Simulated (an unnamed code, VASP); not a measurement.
**One calculation of NbSi, two programs**

```
Nb Si
1.0
     0.00000    2.57423    2.57423
     2.57423    0.00000    2.57423
     2.57423    2.57423    0.00000
Nb Si
1 1
Direct
  0.00000 0.00000 0.00000
  0.50000 0.50000 0.50000
```

Alike in both runs: task relaxation of cell and atoms; functional PBE; k mesh 14 × 14 × 14; occupations fermi-dirac, width 0.05 eV; no spin polarisation.

|  | VASP | unnamed code |
| --- | --- | --- |
| version | VASP 6.6.1 | unnamed code |
| potentials or method | VASP PAW PBE potentials, release 64 (Nb_sv, Si) | PAW with the unnamed code's default frozen-core files, scalar-relativistic |
| plane-wave cutoff (eV) | 600 | 420 |
| valence electrons in the cell | 17 | 17 |

```tsv
	VASP	unnamed code	unnamed code less VASP
relaxed volume (Å³/atom)	17.03	17.05	+0.016
relaxed length of the cell vector where the two differ most in proportion (Å)	3.639	3.640	+0.0012
```
